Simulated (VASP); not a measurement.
# GaF (Pm-3m) in VASP: further runs, part 2 of 2

VASP 6.6.1. The steps go on from the part before.

## Step 3: Single point, PBE+D4

This run uses another cell than the first one, of 15.22 Å³/atom, 0.960 times its volume.

Input file INCAR:

```
  PREC = Accurate
  ENCUT = 520
  EDIFF = 1E-7
  ISMEAR = -1
  SIGMA = 0.05
  LREAL = False
  LASPH = True
  NELM = 100
  ALGO = Normal
  ISIF = 2
  LWAVE = False
  LCHARG = False
  GGA = PE
  IVDW = 13
  NBANDS = 17
```

Input file KPOINTS:

```
Automatic mesh
0
Gamma
  8 8 8
```

Input file POSCAR:

```
GaF
1.0
    3.1226464413      0.0000000000      0.0000000000
    0.0000000000      3.1226464413      0.0000000000
    0.0000000000      0.0000000000      3.1226464413
Ga F
1 1
Direct
    0.0000000000      0.0000000000      0.0000000000
    0.5000000000      0.5000000000      0.5000000000
```

Potentials or basis: VASP PAW PBE potentials, release 64 (Ga_d, F).

On the command line:

```console
> cat potpaw_PBE.64/Ga_d/POTCAR potpaw_PBE.64/F/POTCAR > POTCAR
> mpirun -np 1 vasp_std > vasp.out
```

OUTCAR:

```text
PREC = Accurate
   ENCUT = 520
   EDIFF = 1E-7
   ISMEAR = -1
   LREAL = False
   LASPH = True
   NELM = 100
   ISIF = 2
   GGA = PE
   IVDW = 13

 ion  position               nearest neighbor table
   1  0.000  0.000  0.000-
   2  0.500  0.500  0.500-

  LATTYP: Found a simple cubic cell.
 ALAT       =     3.1226464413

  Lattice vectors:

 A1 = (   3.1226464413,   0.0000000000,   0.0000000000)
 A2 = (   0.0000000000,   3.1226464413,   0.0000000000)
 A3 = (   0.0000000000,   0.0000000000,   3.1226464413)

Analysis of symmetry for initial positions (statically):
=====================================================================
 Subroutine PRICEL returns:
 Original cell was already a primitive cell.

 Routine SETGRP: Setting up the symmetry group for a
 simple cubic supercell.

 Subroutine GETGRP returns: Found 48 space group operations
 (whereof 48 operations were pure point group operations)
 out of a pool of 48 trial point group operations.

The static configuration has the point symmetry O_h .

Analysis of symmetry for dynamics (positions and initial velocities):
=====================================================================
 Subroutine PRICEL returns:
 Original cell was already a primitive cell.

 Routine SETGRP: Setting up the symmetry group for a
 simple cubic supercell.

 Subroutine GETGRP returns: Found 48 space group operations
 (whereof 48 operations were pure point group operations)
 out of a pool of 48 trial point group operations.

The dynamic configuration has the point symmetry O_h .

 Subroutine INISYM returns: Found 48 space group operations
 (whereof 48 operations are pure point group operations),
 and found     1 'primitive' translations

----------------------------------------------------------------------------------------

                                     Primitive cell

  volume of cell :      30.4487

  direct lattice vectors                    reciprocal lattice vectors
     3.122646441  0.000000000  0.000000000     0.320241186  0.000000000  0.000000000
     0.000000000  3.122646441  0.000000000     0.000000000  0.320241186  0.000000000
     0.000000000  0.000000000  3.122646441     0.000000000  0.000000000  0.320241186

  length of vectors
     3.122646441  3.122646441  3.122646441     0.320241186  0.320241186  0.320241186

  position of ions in fractional coordinates (direct lattice)
     0.000000000  0.000000000  0.000000000
     0.500000000  0.500000000  0.500000000

  ion indices of the primitive-cell ions
   primitive index   ion index
                 1           1
                 2           2

----------------------------------------------------------------------------------------

 KPOINTS: Automatic mesh

Automatic generation of k-mesh.
 Grid dimensions read from file:
 generate k-points for:    8    8    8

 Generating k-lattice:

  Cartesian coordinates                     Fractional coordinates (reciprocal lattice)
     0.040030148  0.000000000  0.000000000     0.125000000  0.000000000  0.000000000
     0.000000000  0.040030148  0.000000000     0.000000000  0.125000000  0.000000000
     0.000000000  0.000000000  0.040030148     0.000000000  0.000000000  0.125000000

  Length of vectors
     0.040030148  0.040030148  0.040030148

  Shift w.r.t. Gamma in fractional coordinates (k-lattice)
     0.000000000  0.000000000  0.000000000

 Subroutine IBZKPT returns following result:
 ===========================================

 Found     35 irreducible k-points:

 Following reciprocal coordinates:
            Coordinates               Weight
  0.000000  0.000000  0.000000      1.000000
  0.125000  0.000000  0.000000      6.000000
  0.250000  0.000000  0.000000      6.000000
  0.375000  0.000000  0.000000      6.000000
  0.500000  0.000000  0.000000      3.000000
  0.125000  0.125000  0.000000     12.000000
[... 16 lines left out ...]
  0.375000  0.375000  0.125000     24.000000
  0.500000  0.375000  0.125000     24.000000
 [... further k-points ...]
   k-points           NKPTS =     35   k-points in BZ     NKDIM =     35   number of bands    NBANDS=     17
   number of dos      NEDOS =    301   number of ions     NIONS =      2
   total plane-waves  NPLWV =  13824
   dimension x,y,z NGX =    24 NGY =   24 NGZ =   24
   dimension x,y,z NGXF=    48 NGYF=   48 NGZF=   48
   ions per type =               1   1
   NGX,Y,Z   is equivalent  to a cutoff of  12.78, 12.78, 12.78 a.u.
   NGXF,Y,Z  is equivalent  to a cutoff of  25.55, 25.55, 25.55 a.u.
 SYSTEM =  unknown system
   PREC   = accura    normal or accurate (medium, high low for compatibility)
   ISTART =      0    job   : 0-new  1-cont  2-samecut
   ICHARG =      2    charge: 1-file 2-atom 10-const
   ISPIN  =      1    spin polarized calculation?
   LNONCOLLINEAR =      F non collinear calculations
   LSORBIT =      F    spin-orbit coupling
   LASPH  =      T    aspherical Exc in radial PAW
   ENCUT  =  520.0 eV  38.22 Ry    6.18 a.u.   5.81  5.81  5.81*2*pi/ulx,y,z
   NELM   =    100;   NELMIN=  2; NELMDL= -5     # of ELM steps
   EDIFF  = 0.1E-06   stopping-criterion for ELM
   LREAL  =      F    real-space projection
   EDIFFG = 0.1E-05   stopping-criterion for IOM
   NSW    =      0    number of steps for IOM
   IBRION =     -1    ionic relax: 0-MD 1-quasi-New 2-CG
   NFREE  =      0    steps in history (QN), initial steepest desc. (CG)
   ISIF   =      2    stress and relaxation
   ISYM   =      2    0-nonsym 1-usesym 2-fastsym
   POTIM  = 0.5000    time-step for ionic-motion
   TEBEG  =    0.0;   TEEND  =   0.0 temperature during run
   PSTRESS=    0.0 pullay stress
   NELECT =      20.0000    total number of electrons
   NUPDOWN=      -1.0000    fix difference up-down
   EMIN   =  10.00;   EMAX   =-10.00  energy-range for DOS
   EFERMI =   0.00;   METHOD = LEGACY
   ISMEAR =    -1;   SIGMA  =   0.05  broadening in eV -4-tet -1-fermi 0-gaus
   EFERMI_NEDOS =   21; number of points for ismear=-14 and -15
   IALGO  =     38    algorithm
   IMIX   =      4    mixing-type and parameters
     AMIX     =   0.40;   BMIX     =  1.00
     AMIX_MAG =   1.60;   BMIX_MAG =  1.00
  volume/ion in A,a.u.               =      15.22       102.74
  Fermi-wavevector in a.u.,A,eV,Ry     =   1.423078  2.689227 27.553849  2.025151
  Thomas-Fermi vector in A             =   2.543714
   LORBIT       =      0    0 simple, 1 ext, 2 COOP (PROOUT), +10 PAW based schemes
   GGA     = PE    functional components
   LHFCALC =     F    Hartree Fock is set to
   AEXX    =    0.0000 exact exchange contribution
   IVDW    =    13    specifies the selected vdW correction
   LEPSILON=     F    determine dielectric tensor
   LRPA    =     F    only Hartree local field effects (RPA)
 non-spin polarized calculation
  energy-cutoff  :      520.00
  volume of cell :       30.45
 maximum number of plane-waves:       840
 NGX is ok and might be reduce to    24
   NGX = 11   NGY = 11   NGZ = 11

 number of electron      19.9999987 magnetization

 Free energy of the ion-electron system (eV)
  ---------------------------------------------------
  ext. energy  EPLUGINS =         0.00000000
  ---------------------------------------------------
  free energy    TOTEN  =        -7.42430074 eV

  energy without entropy =       -7.42386582  energy(sigma->0) =       -7.42408328

 E-fermi :   3.1729     XC(G=0): -10.2965

 val. band max:        2.3008398177   @ k =   0.5000   0.5000   0.3750
 cond. band min:       3.2072742506   @ k =   0.5000   0.5000   0.5000
 fundamental gap:      0.9064344329
 Fermi energy:         3.1729299268

 k-point     1 :       0.0000    0.0000    0.0000
  band No.  band energies     occupation
      1     -19.5171      2.00000
      2     -11.3718      2.00000
      3     -11.3718      2.00000
      4     -11.1844      2.00000
      5     -11.1844      2.00000
      6     -11.1844      2.00000
[... 9 lines left out ...]
     16      20.4283      0.00000
     17      26.2512      0.00000
[... 441 lines left out ...]
 k-point    24 :       0.5000    0.3750    0.1250
  band No.  band energies     occupation
      1     -19.2329      2.00000
      2     -11.2804      2.00000
      3     -11.2646      2.00000
      4     -11.2370      2.00000
      5     -11.2314      2.00000
      6     -11.1589      2.00000
[... 9 lines left out ...]
     16      18.7897      0.00000
     17      21.1958      0.00000

 [... further k-points ...]

------------------------ aborting loop because EDIFF is reached ----------------------------------------

  DFT-D4 for vdW energy calculation

  Edisp (eV):   -0.48596

  FORCE on cell =-STRESS in cart. coord.  units (eV):
  Direction    XX          YY          ZZ          XY          YZ          ZX
  --------------------------------------------------------------------------------------
  -------------------------------------------------------------------------------------
  Total      -0.02803    -0.02803    -0.02803     0.00000     0.00000     0.00000
  in kB      -1.47483    -1.47483    -1.47483     0.00000     0.00000     0.00000
  external pressure =       -1.47 kB  Pullay stress =        0.00 kB

 VOLUME and BASIS-vectors are now :
 -----------------------------------------------------------------------------
  energy-cutoff  :      520.00
  volume of cell :       30.45
      direct lattice vectors                 reciprocal lattice vectors
     3.122646441  0.000000000  0.000000000     0.320241186  0.000000000  0.000000000
     0.000000000  3.122646441  0.000000000     0.000000000  0.320241186  0.000000000
     0.000000000  0.000000000  3.122646441     0.000000000  0.000000000  0.320241186

 POSITION                                       TOTAL-FORCE (eV/Angst)
 -----------------------------------------------------------------------------------
      0.00000      0.00000      0.00000         0.000000      0.000000      0.000000
      1.56132      1.56132      1.56132         0.000000      0.000000      0.000000
 -----------------------------------------------------------------------------------
    total drift:                                0.000000      0.000000     -0.000000

  FREE ENERGIE OF THE ION-ELECTRON SYSTEM (eV)
  ---------------------------------------------------
  free  energy   TOTEN  =        -7.9102614941 eV

  energy  without entropy=       -7.9098265744  energy(sigma->0) =       -7.91004403
```

It took 16 s on 1 thread of Intel Xeon 8259CL, shared host; peak memory 0.15 GiB.

Results:

* Free energy: -7.9103 eV
* Pressure: -0.1 GPa
* Dispersion energy per atom: -0.243 eV

Caveat: pairwise dispersion overbinds metals, which lowers pressure and volume.

## Step 4: Single point, PBE+D3(BJ)

Input file INCAR:

```
ALGO = Normal
EDIFF = 1E-7
ENCUT = 520
GGA = PE
ISIF = 2
ISMEAR = -1
IVDW = 12
LASPH = T
LCHARG = F
LREAL = F
LWAVE = F
NBANDS = 17
NELM = 100
PREC = Accurate
SIGMA = 0.05
```

Input file KPOINTS:

```
k-points
0
Gamma
  8 8 8
```

Input file POSCAR:

```
GaF
1.0
    3.1659200000      0.0000000000      0.0000000000
    0.0000000000      3.1659200000      0.0000000000
    0.0000000000      0.0000000000      3.1659200000
Ga F
1 1
Direct
    0.0000000000      0.0000000000      0.0000000000
    0.5000000000      0.5000000000      0.5000000000
```

On the command line:

```console
> cat potpaw_PBE.64/Ga_d/POTCAR potpaw_PBE.64/F/POTCAR > POTCAR
> mpirun -np 1 vasp_std > vasp.out
```

Wall time 16 s (1 thread of Intel Xeon 8259CL, shared host); peak memory 0.16 GiB.

The run converged. Its results:

- Free energy: -7.7617 eV
- Pressure: 6.9 GPa
- Band gap on the k mesh: 0.34 eV, indirect (least direct gap 1.12 eV)
- Dispersion energy per atom: -0.164 eV

Levels at points of the mesh, in eV from the valence-band top:
```
           k point  band 7  band 8  band 9  band 10  band 11  band 12  band 13  band 14
(0.00, 0.00, 0.00)   -6.08   -3.45   -3.45    -3.45     8.32     8.32     8.32     9.78
(0.50, 0.00, 0.00)   -6.83   -3.18   -3.18    -0.79     0.34     8.46     8.46    12.55
(0.50, 0.50, 0.00)   -4.87   -4.87   -3.08    -2.64     3.44     3.44     9.15    10.34
(0.50, 0.50, 0.50)   -4.01   -4.01   -4.01     0.00     2.34     2.34     2.34    11.95
```

Caveat: three body term missing. A k mesh can miss the band edges.

## Step 5: Single point, PBE+D3(BJ)

This run uses another cell than the first one, of 18.69 Å³/atom, 1.178 times its volume.

Input file INCAR:

```
ALGO = Normal
EDIFF = 1E-7
ENCUT = 520
GGA = PE
ISIF = 2
ISMEAR = -1
IVDW = 12
LASPH = True
LCHARG = True
LELF = True
LREAL = False
LVHAR = True
LWAVE = False
NBANDS = 17
NELM = 60
PREC = Accurate
SIGMA = 0.05
```

KPOINTS is that of step 4.

Input file POSCAR:

```
GaF
1.0
    3.3438589760      0.0000000000      0.0000000000
    0.0000000000      3.3438589760      0.0000000000
    0.0000000000      0.0000000000      3.3438589760
Ga F
1 1
Direct
    0.0000000000      0.0000000000      0.0000000000
    0.5000000000      0.5000000000      0.5000000000
```

Potentials or basis: VASP PAW PBE potentials, release 64 (Ga_d, F).

On the command line:

```console
> cat potpaw_PBE.64/Ga_d/POTCAR potpaw_PBE.64/F/POTCAR > POTCAR
> mpirun -np 1 vasp_std > vasp.out
```

OUTCAR:

```text
EDIFF = 1E-7
   ENCUT = 520
   GGA = PE
   ISIF = 2
   ISMEAR = -1
   IVDW = 12
   LASPH = True
   LREAL = False
   NELM = 60
   PREC = Accurate
 IVDW          = 12

 ion  position               nearest neighbor table
   1  0.000  0.000  0.000-
   2  0.500  0.500  0.500-

  LATTYP: Found a simple cubic cell.
 ALAT       =     3.3438589760

  Lattice vectors:

 A1 = (   3.3438589760,   0.0000000000,   0.0000000000)
 A2 = (   0.0000000000,   3.3438589760,   0.0000000000)
[... 665 lines left out ...]
------------------------ aborting loop because EDIFF is reached ----------------------------------------

 Edisp (eV)   -0.47635

 E8    (eV) :    -0.2049

  FORCE on cell =-STRESS in cart. coord.  units (eV):
  Direction    XX          YY          ZZ          XY          YZ          ZX
  --------------------------------------------------------------------------------------
  -------------------------------------------------------------------------------------
  Total      -0.03520    -0.03520    -0.03520     0.00000    -0.00000    -0.00000
  in kB      -1.50822    -1.50822    -1.50822     0.00000    -0.00000    -0.00000
  external pressure =       -1.51 kB  Pullay stress =        0.00 kB

 VOLUME and BASIS-vectors are now :
 -----------------------------------------------------------------------------
  energy-cutoff  :      520.00
  volume of cell :       37.39
      direct lattice vectors                 reciprocal lattice vectors
     3.343858976  0.000000000  0.000000000     0.299055674  0.000000000  0.000000000
     0.000000000  3.343858976  0.000000000     0.000000000  0.299055674  0.000000000
     0.000000000  0.000000000  3.343858976     0.000000000  0.000000000  0.299055674

 POSITION                                       TOTAL-FORCE (eV/Angst)
 -----------------------------------------------------------------------------------
      0.00000      0.00000      0.00000         0.000000      0.000000      0.000000
      1.67193      1.67193      1.67193         0.000000      0.000000      0.000000
 -----------------------------------------------------------------------------------
    total drift:                               -0.000000      0.000000      0.000000

  FREE ENERGIE OF THE ION-ELECTRON SYSTEM (eV)
  ---------------------------------------------------
  free  energy   TOTEN  =        -7.8091195346 eV

  energy  without entropy=       -7.8091195283  energy(sigma->0) =       -7.80911953
```

OSZICAR:

```text
N       E                     dE             d eps       ncg     rms          rms(c)
DAV:   1     0.125889540043E+03    0.12589E+03   -0.10565E+04  1247   0.185E+03
DAV:   2     0.241456735551E+01   -0.12347E+03   -0.11587E+03  1358   0.340E+02
DAV:   3    -0.850957445025E+01   -0.10924E+02   -0.10880E+02  1382   0.904E+01
DAV:   4    -0.867813334001E+01   -0.16856E+00   -0.16849E+00  1413   0.113E+01
DAV:   5    -0.868129464856E+01   -0.31613E-02   -0.31610E-02  1463   0.134E+00    0.609E+00
DAV:   6    -0.742771427922E+01    0.12536E+01   -0.46033E+00  1238   0.159E+01    0.274E+00
DAV:   7    -0.736502829524E+01    0.62686E-01   -0.35403E-01  1264   0.397E+00    0.112E+00
DAV:   8    -0.733422975137E+01    0.30799E-01   -0.11109E-01  1322   0.270E+00    0.286E-01
DAV:   9    -0.733233601539E+01    0.18937E-02   -0.63737E-03  1312   0.583E-01    0.854E-02
DAV:  10    -0.733278455652E+01   -0.44854E-03   -0.60591E-04  1307   0.219E-01    0.350E-02
DAV:  11    -0.733276314763E+01    0.21409E-04   -0.52563E-05  1334   0.795E-02    0.674E-03
DAV:  12    -0.733276605087E+01   -0.29032E-05   -0.58648E-06  1326   0.166E-02    0.623E-03
DAV:  13    -0.733276528342E+01    0.76745E-06   -0.98808E-07  1280   0.774E-03    0.581E-04
DAV:  14    -0.733276525719E+01    0.26230E-07   -0.75198E-08   774   0.182E-03
   1 F= -.78091195E+01 E0= -.78091195E+01  d E =-.626020E-08
```

stdout:

```text
POSCAR found type information on POSCAR GaF
 POSCAR found :  2 types and       2 ions
 scaLAPACK will be used
 LDA part: xc-table for (Slater+PW92), standard interpolation
 POSCAR, INCAR and KPOINTS ok, starting setup
 FFT: planning ... GRIDC
 FFT: planning ... GRID_SOFT
 FFT: planning ... GRID
 WAVECAR not read
 entering main loop
```

Run time: 34 s. Hardware: 1 thread of Intel Xeon 8259CL, shared host; peak memory 0.18 GiB.

Results:

```
Free energy                : -7.8091 eV
Pressure                   : -0.2 GPa
Band gap on the k mesh     : 1.47 eV, indirect (least direct gap 1.55 eV)
Dispersion energy per atom : -0.238 eV
```

## Step 6: Overview

```tsv
level	cell	k mesh	grid for exact exchange (PRECFOCK)	gap on the mesh (eV)	pressure (GPa)
r2SCAN0	a = 3.166 Å, 2 atoms	5 × 5 × 5	Normal	3.77	-1.8
PBE+D4	a = 3.123 Å, 2 atoms	8 × 8 × 8	-	-	-0.1
PBE+D3(BJ)	a = 3.166 Å, 2 atoms	8 × 8 × 8	-	0.34	6.9
PBE+D3(BJ)	a = 3.344 Å, 2 atoms	8 × 8 × 8	-	1.47	-0.2
```

Alike in all rows: task single point; potentials or basis VASP PAW PBE potentials, release 64 (Ga_d, F); no spin polarisation; cutoff (eV) 520; smearing fermi-dirac 0.05 eV.

Caveats: the PAW data sets were made with another functional, which shifts forces and pressure a little (some runs); pairwise dispersion overbinds metals, which lowers pressure and volume (some runs); three body term missing (some runs).

Total energies depend on the potentials used, so only differences within one code and one set of settings carry meaning.
